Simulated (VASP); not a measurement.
# Mg5CoO6 (C2/m) in VASP: single point with PBEsol

Aim: the single point of Mg5CoO6 with PBEsol.

All numbers are computed with VASP 6.6.1; they aren't measurements. Logs are shortened: lines on timing, memory, paths and dates and some standing lists are left out, and cuts for length are marked.

**1. The cell of the first run**

The structure is monoclinic, space group C2/m (No. 12). Conventional cell: a = 10.321 Å, b = 5.959 Å, c = 8.938 Å, α = 90.00°, β = 125.26°, γ = 90.00°. Within 2.8 Å of Co (site symmetry m) lie 6 O at 2.11 to 2.12 Å. Mg (site symmetry 1) has 6 O at 2.10 to 2.11 Å within 2.8 Å. Mg (site symmetry m) has 6 O at 2.10 to 2.11 Å within 2.8 Å. Mg (site symmetry m) has 6 O at 2.09 to 2.10 Å within 2.8 Å. Within 2.8 Å of Mg (site symmetry 2) lie 6 O at 2.10 to 2.11 Å. Within 2.8 Å of O (site symmetry 2/m) lie 6 Mg at 2.11 Å. O (site symmetry -1) has 4 Mg at 2.10 Å and 2 Co at 2.12 Å within 2.8 Å. Within 2.8 Å of O (site symmetry 2/m) lie 4 Mg at 2.11 Å and 2 Co at 2.12 Å.

**2. Single point, PBEsol**

File INCAR:

```
PREC = Accurate
ENCUT = 600
EDIFF = 1E-6
ISMEAR = 0
SIGMA = 0.05
LREAL = False
LASPH = True
NELM = 120
ALGO = Normal
ISIF = 2
LWAVE = False
LCHARG = False
GGA = PS
NBANDS = 73
GGA_COMPAT = False
```

File KPOINTS:

```
Automatic mesh
0
Gamma
  4 4 4
```

File POSCAR:

```
Mg5CoO6
1.0
    0.0000000000      6.3204000000      6.3204000000
    4.2136000000      0.0000000000      4.2136000000
    4.2136000000      4.2136000000      0.0000000000
Co Mg O
2 10 12
Direct
    0.9966749840      0.0016690529      0.0016690529
    0.3366583493      0.4983309471      0.4983309471
    0.0005205903      0.9993809268      0.4993829899
    0.0005205903      0.4993829899      0.9993809268
    0.0009685647      0.4998492460      0.4998492460
    0.3323647686      0.0001507540      0.0001507540
    0.3328127431      0.0006170101      0.5006190732
    0.3328127431      0.5006190732      0.0006170101
    0.6700486713      0.9987125155      0.9987125155
    0.6666666667      0.9996536563      0.5003463437
    0.6666666667      0.5003463437      0.9996536563
    0.6632846620      0.5012874845      0.5012874845
    0.1666666667      0.2500000000      0.2500000000
    0.1666666667      0.2500000000      0.7500000000
    0.1666666667      0.7500000000      0.2500000000
    0.1666666667      0.7500000000      0.7500000000
    0.5021999536      0.2478105558      0.2478105558
    0.5022988627      0.2465044415      0.7535853990
    0.5022988627      0.7535853990      0.2465044415
    0.4990494167      0.7505774882      0.7505774882
    0.8311333798      0.2521894442      0.2521894442
    0.8310344707      0.2534955585      0.7464146010
    0.8310344707      0.7464146010      0.2534955585
    0.8342839166      0.7494225118      0.7494225118
```

Potentials or basis: VASP PAW PBE potentials, release 64 (Co, Mg, O).

On the command line:

```sh
> cat potpaw_PBE.64/Co/POTCAR potpaw_PBE.64/Mg/POTCAR potpaw_PBE.64/O/POTCAR > POTCAR
> mpirun -np 1 vasp_std > vasp.out
```

OUTCAR:

```text
PREC = Accurate
   ENCUT = 600
   EDIFF = 1E-6
   ISMEAR = 0
   LREAL = False
   LASPH = True
   NELM = 120
   ISIF = 2
   GGA = PS

 ion  position               nearest neighbor table
   1  0.997  0.002  0.002-  21 2.11  15 2.12  14 2.12  16 2.12  22 2.12  23 2.12   9 2.94  10 2.96
                            11 2.96   4 2.98   3 2.98   5 2.98   5 2.98   3 2.98   4 2.98   6 2.99
   2  0.337  0.498  0.498-  17 2.11  15 2.12  14 2.12  16 2.12  18 2.12  19 2.12  12 2.94  11 2.96
                            10 2.96   8 2.98   7 2.98   6 2.98   6 2.98   8 2.98   7 2.98   5 2.99
   3  0.001  0.999  0.499-  15 2.10  24 2.10  16 2.11  13 2.11  22 2.11  21 2.11   9 2.96   6 2.97
                             5 2.97   1 2.98   7 2.98   4 2.98   4 2.98  10 2.98   1 2.98   5 2.99
   4  0.001  0.499  0.999-  14 2.10  24 2.10  16 2.11  13 2.11  23 2.11  21 2.11   9 2.96   6 2.97
                             5 2.97   1 2.98   8 2.98   3 2.98   3 2.98  11 2.98   1 2.98   5 2.99
   5  0.001  0.500  0.500-  14 2.10  15 2.10  24 2.10  13 2.11  23 2.11  22 2.11   7 2.97   8 2.97
                             4 2.97   3 2.97   1 2.98   1 2.98  10 2.98  11 2.98   4 2.99   3 2.99
   6  0.332  0.000  0.000-  14 2.10  15 2.10  20 2.10  13 2.11  19 2.11  18 2.11   3 2.97   4 2.97
                             7 2.97   8 2.97   2 2.98   2 2.98  10 2.98  11 2.98   8 2.99   7 2.99
   7  0.333  0.001  0.501-  14 2.10  20 2.10  16 2.11  13 2.11  19 2.11  17 2.11  12 2.96   5 2.97
                             6 2.97   2 2.98   3 2.98   8 2.98   8 2.98  10 2.98   2 2.98   6 2.99
   8  0.333  0.501  0.001-  15 2.10  20 2.10  16 2.11  13 2.11  18 2.11  17 2.11  12 2.96   5 2.97
                             6 2.97   2 2.98   4 2.98   7 2.98   7 2.98  11 2.98   2 2.98   6 2.99
   9  0.670  0.999  0.999-  22 2.09  23 2.09  18 2.09  19 2.09  17 2.10  24 2.10   1 2.94   3 2.96
[... 5 lines left out ...]
  12  0.663  0.501  0.501-  18 2.09  19 2.09  22 2.09  23 2.09  21 2.10  20 2.10   2 2.94   7 2.96
                             8 2.96  11 2.98  10 2.98   9 2.98   9 2.98  10 2.98  11 2.98   4 3.00
  13  0.167  0.250  0.250-   5 2.11   6 2.11   7 2.11   8 2.11   3 2.11   4 2.11
  14  0.167  0.250  0.750-   6 2.10   5 2.10   4 2.10   7 2.10   2 2.12   1 2.12
  15  0.167  0.750  0.250-   6 2.10   5 2.10   3 2.10   8 2.10   2 2.12   1 2.12
  16  0.167  0.750  0.750-   7 2.11   8 2.11   3 2.11   4 2.11   2 2.12   1 2.12
  17  0.502  0.248  0.248-   9 2.10  10 2.10  11 2.10   2 2.11   8 2.11   7 2.11
  18  0.502  0.247  0.754-  12 2.09   9 2.09  10 2.11   8 2.11   6 2.11   2 2.12
  19  0.502  0.754  0.247-  12 2.09   9 2.09  11 2.11   7 2.11   6 2.11   2 2.12
  20  0.499  0.751  0.751-  12 2.10   6 2.10   8 2.10   7 2.10  11 2.11  10 2.11
  21  0.831  0.252  0.252-  12 2.10  11 2.10  10 2.10   1 2.11   4 2.11   3 2.11
  22  0.831  0.253  0.746-   9 2.09  12 2.09  11 2.11   3 2.11   5 2.11   1 2.12
  23  0.831  0.746  0.253-   9 2.09  12 2.09  10 2.11   4 2.11   5 2.11   1 2.12
  24  0.834  0.749  0.749-   9 2.10   5 2.10   4 2.10   3 2.10  10 2.11  11 2.11

  LATTYP: Found a face centered orthorhombic cell.
 ALAT       =     5.9589302664
 B/A-ratio  =     1.7320508076
 C/A-ratio  =     2.4494897428

  Lattice vectors:

 A1 = (   0.0000000000,   6.3204000000,   6.3204000000)
 A2 = (  -4.2136000000,   2.1068000000,   6.3204000000)
 A3 = (   4.2136000000,  -0.0000000000,   4.2136000000)

Analysis of symmetry for initial positions (statically):
=====================================================================
 Subroutine PRICEL returns:
 Original cell was already a primitive cell.

 Routine SETGRP: Setting up the symmetry group for a
 face centered orthorhombic supercell.

 Subroutine GETGRP returns: Found  4 space group operations
 (whereof  2 operations were pure point group operations)
 out of a pool of  8 trial point group operations.

The static configuration has the point symmetry C_1h.
 The point group associated with its full space group is C_2h.

Analysis of symmetry for dynamics (positions and initial velocities):
=====================================================================
 Subroutine PRICEL returns:
 Original cell was already a primitive cell.

 Routine SETGRP: Setting up the symmetry group for a
 face centered orthorhombic supercell.

 Subroutine GETGRP returns: Found  4 space group operations
 (whereof  2 operations were pure point group operations)
 out of a pool of  8 trial point group operations.

The dynamic configuration has the point symmetry C_1h.
 The point group associated with its full space group is C_2h.

 Subroutine INISYM returns: Found  4 space group operations
 (whereof  2 operations are pure point group operations),
 and found     1 'primitive' translations

----------------------------------------------------------------------------------------

                                     Primitive cell

[... 76 lines left out ...]
     0.029665844  0.029665844 -0.029665844     0.000000000  0.000000000  0.250000000

  Length of vectors
     0.034255166  0.051382749  0.051382749

  Shift w.r.t. Gamma in fractional coordinates (k-lattice)
     0.000000000  0.000000000  0.000000000

 Subroutine IBZKPT returns following result:
 ===========================================

 Found     24 irreducible k-points:

 Following reciprocal coordinates:
            Coordinates               Weight
  0.000000  0.000000  0.000000      1.000000
  0.250000  0.000000  0.000000      2.000000
  0.500000  0.000000  0.000000      1.000000
  0.000000  0.250000  0.000000      4.000000
  0.250000  0.000000  0.250000      4.000000
  0.500000  0.250000  0.000000      4.000000
[... 16 lines left out ...]
  0.250000  0.500000  0.500000      2.000000
  0.500000  0.500000  0.500000      1.000000
   k-points           NKPTS =     24   k-points in BZ     NKDIM =     24   number of bands    NBANDS=     73
   number of dos      NEDOS =    301   number of ions     NIONS =     24
   total plane-waves  NPLWV = 165888
   dimension x,y,z NGX =    72 NGY =   48 NGZ =   48
   dimension x,y,z NGXF=   144 NGYF=   96 NGZF=   96
   ions per type =               2  10  12
   NGX,Y,Z   is equivalent  to a cutoff of  13.39, 13.39, 13.39 a.u.
   NGXF,Y,Z  is equivalent  to a cutoff of  26.78, 26.78, 26.78 a.u.
 SYSTEM =  unknown system
   PREC   = accura    normal or accurate (medium, high low for compatibility)
   ISTART =      0    job   : 0-new  1-cont  2-samecut
   ICHARG =      2    charge: 1-file 2-atom 10-const
   ISPIN  =      1    spin polarized calculation?
   LNONCOLLINEAR =      F non collinear calculations
   LSORBIT =      F    spin-orbit coupling
   LASPH  =      T    aspherical Exc in radial PAW
   ENCUT  =  600.0 eV  44.10 Ry    6.64 a.u.  17.85 11.90 11.90*2*pi/ulx,y,z
   NELM   =    120;   NELMIN=  2; NELMDL= -5     # of ELM steps
   EDIFF  = 0.1E-05   stopping-criterion for ELM
   LREAL  =      F    real-space projection
   EDIFFG = 0.1E-04   stopping-criterion for IOM
   NSW    =      0    number of steps for IOM
   IBRION =     -1    ionic relax: 0-MD 1-quasi-New 2-CG
   NFREE  =      0    steps in history (QN), initial steepest desc. (CG)
   ISIF   =      2    stress and relaxation
   ISYM   =      2    0-nonsym 1-usesym 2-fastsym
   POTIM  = 0.5000    time-step for ionic-motion
   TEBEG  =    0.0;   TEEND  =   0.0 temperature during run
   PSTRESS=    0.0 pullay stress
   NELECT =     110.0000    total number of electrons
   NUPDOWN=      -1.0000    fix difference up-down
   EMIN   =  10.00;   EMAX   =-10.00  energy-range for DOS
   EFERMI =   0.00;   METHOD = LEGACY
   ISMEAR =     0;   SIGMA  =   0.05  broadening in eV -4-tet -1-fermi 0-gaus
   EFERMI_NEDOS =   21; number of points for ismear=-14 and -15
   IALGO  =     38    algorithm
   IMIX   =      4    mixing-type and parameters
     AMIX     =   0.40;   BMIX     =  1.00
     AMIX_MAG =   1.60;   BMIX_MAG =  1.00
  volume/ion in A,a.u.               =       9.35        63.11
  Fermi-wavevector in a.u.,A,eV,Ry     =   1.290760  2.439182 22.668124  1.666060
  Thomas-Fermi vector in A             =   2.422571
   LORBIT       =      0    0 simple, 1 ext, 2 COOP (PROOUT), +10 PAW based schemes
   GGA     = PS    functional components
   LHFCALC =     F    Hartree Fock is set to
   AEXX    =    0.0000 exact exchange contribution
   IVDW    =     0    specifies the selected vdW correction
   LEPSILON=     F    determine dielectric tensor
   LRPA    =     F    only Hartree local field effects (RPA)
 non-spin polarized calculation
 Gauss-broadening in eV      SIGMA  =   0.05
  energy-cutoff  :      600.00
  volume of cell :      224.43
 maximum number of plane-waves:      7526
   NGX = 35   NGY = 23   NGZ = 23

 number of electron     110.0000021 magnetization

 Free energy of the ion-electron system (eV)
  ---------------------------------------------------
  ext. energy  EPLUGINS =         0.00000000
  ---------------------------------------------------
  free energy    TOTEN  =      -152.32115585 eV

  energy without entropy =     -152.29617202  energy(sigma->0) =     -152.30866393

 E-fermi :   5.9826     XC(G=0): -11.5650

 val. band max:        5.9825237828   @ k =   0.2500   0.2500   0.2500
 cond. band min:       5.9842968279   @ k =   0.2500   0.0000   0.0000
 fundamental gap:      0.0017730451
 Fermi energy:         5.9825860201

 k-point     1 :       0.0000    0.0000    0.0000
  band No.  band energies     occupation
      1     -13.8808      2.00000
      2     -12.9874      2.00000
      3     -12.9202      2.00000
      4     -12.6286      2.00000
      5     -12.5994      2.00000
      6     -12.5205      2.00000
[... 1669 lines left out ...]
     66      12.9308      0.00000
     67      12.9681      0.00000
 [bands above 67 left out]

------------------------ aborting loop because EDIFF is reached ----------------------------------------

  FORCE on cell =-STRESS in cart. coord.  units (eV):
  Direction    XX          YY          ZZ          XY          YZ          ZX
  --------------------------------------------------------------------------------------
  -------------------------------------------------------------------------------------
  Total       -6.9535437     -6.7942200     -6.7942200     -0.0094206     -0.0702106     -0.0094214
  in kB      -49.6404374    -48.5030466    -48.5030466     -0.0672522     -0.5012243     -0.0672580
  external PRESSURE =     -48.8821769 kB  Pullay stress =       0.0000000 kB

 VOLUME and BASIS-vectors are now :
 -----------------------------------------------------------------------------
  energy-cutoff  :      600.00
  volume of cell :      224.43
      direct lattice vectors                 reciprocal lattice vectors
     0.000000000  6.320400000  6.320400000    -0.079108917  0.079108917  0.079108917
     4.213600000  0.000000000  4.213600000     0.118663376 -0.118663376  0.118663376
     4.213600000  4.213600000  0.000000000     0.118663376  0.118663376 -0.118663376

 POSITION                                       TOTAL-FORCE (eV/Angst)
 -----------------------------------------------------------------------------------
      0.01407      6.30642      6.30642        -0.056244      0.041116      0.041116
      4.19953      4.22758      4.22758         0.056244     -0.041116     -0.041116
      6.31519      2.10749      4.21428        -0.074374      0.089771      0.031356
      6.31519      4.21428      2.10749        -0.074374      0.031356      0.089771
      4.21233      2.11229      2.11229        -0.016637      0.044587      0.044587
      0.00127      2.10131      2.10131         0.016637     -0.044587     -0.044587
[... 16 lines left out ...]
      4.21322      6.32060      8.39756        -0.009108      0.003415      0.472689
      6.31553      8.43077      8.43077         0.018117     -0.012470     -0.012470
 -----------------------------------------------------------------------------------
    total drift:                                0.000000     -0.000004     -0.000004

  FREE ENERGIE OF THE ION-ELECTRON SYSTEM (eV)
  ---------------------------------------------------
  free  energy   TOTEN  =      -152.3211558476 eV

  energy  without entropy=     -152.2961720214  energy(sigma->0) =     -152.30866393
```

Wall time 32 min (1 thread of Oxide Virtual Turin-like, shared host); peak memory 0.63 GiB.

Results:

| Property | Result |
| --- | --- |
| Free energy | -152.3212 eV |
| Pressure | -4.9 GPa |
| Largest force | 0.473 eV/Å |
| Band gap on the k mesh | zero (bands 55 and 56 overlap by 0.06 eV) |

Forces in eV/Å, atoms in the order of the input:
```
Co  -0.056  0.041  0.041
Co   0.056 -0.041 -0.041
Mg  -0.074  0.090  0.031
Mg  -0.074  0.031  0.090
Mg  -0.017  0.045  0.045
Mg   0.017 -0.045 -0.045
Mg   0.074 -0.031 -0.090
Mg   0.074 -0.090 -0.031
Mg  -0.040  0.111  0.111
Mg   0.000 -0.089  0.089
Mg   0.000  0.089 -0.089
Mg   0.040 -0.111 -0.111
O    0.000  0.000  0.000
O    0.000  0.000  0.000
O    0.000  0.000  0.000
O    0.000  0.000  0.000
O    0.412 -0.032 -0.032
O    0.009 -0.473 -0.003
O    0.009 -0.003 -0.473
O   -0.018  0.012  0.012
O   -0.412  0.032  0.032
O   -0.009  0.473  0.003
O   -0.009  0.003  0.473
O    0.018 -0.012 -0.012
```

Caveat: the cell stands under tension; the PAW data sets were made with another functional, which shifts forces and pressure a little; the run has no spin polarisation; semilocal functionals often make such compounds metallic where correlation or magnetic order opens a gap, which also shifts bond lengths. With open d or f shells a metallic result of PBEsol can be an artefact of self-interaction; +U or a hybrid may open a gap.
